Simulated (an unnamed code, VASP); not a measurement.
Pt in VASP and in the unnamed code

```
Pt
1.0
     2.75854    0.00000    0.00000
    -1.37927    2.74731    0.00000
     0.00000    0.00000    4.78138
Pt
2
Direct
  0.66667 0.33333 0.75000
  0.33333 0.66667 0.25000
```

Change from the starting cell: normal strain along x +0.0000, normal strain along y +0.1500.

Alike in both runs: task single point; functional PBE; k mesh 18 × 18 × 10; occupations gaussian, width 0.15 eV; no spin polarisation.

```csv
,VASP,unnamed code
version,VASP 6.6.1,unnamed code
potentials or method,"VASP PAW PBE potentials, release 64 (Pt)","scalar-relativistic, plane waves, PAW"
plane-wave cutoff (eV),520,420
valence electrons in the cell,20,36
```

The unnamed code gave:

- gap on the k mesh at the Fermi level (eV): none
- pressure (GPa): -20.7
- traceless stress, the component that is largest in VASP (GPa): 5.19
- rms of the force components (eV/Å): 0.010

Problem. Which values does VASP return?

Solution. gap on the k mesh at the Fermi level (eV): none; pressure (GPa): -21.0; traceless stress, the component that is largest in VASP (GPa): 5.18; rms of the force components (eV/Å): 0.011.

Atom by atom the forces differ by 0.002 eV/Å (rms over components). A gap of «none» marks a metal or a gap that the smearing closes. VASP's potentials hold 20 valence electrons a cell and the unnamed code's 36, so a difference there can come from the potentials and not from the codes.

Spin-orbit coupling is off throughout.

Time and hardware:

- unnamed code: 7.5 s of wall time on 1 thread of an Intel Xeon 6975P-C (Granite Rapids), started by `dft run input.yaml --threads 1 --pin off --max-ram 2048MiB --backend cpu --events-out ev --progress --plain --runs-dir out`.

Each time is that of a single run on a host shared with other jobs, which can slow it. A run may also have computed things that aren't shown. The unnamed code was a development build.
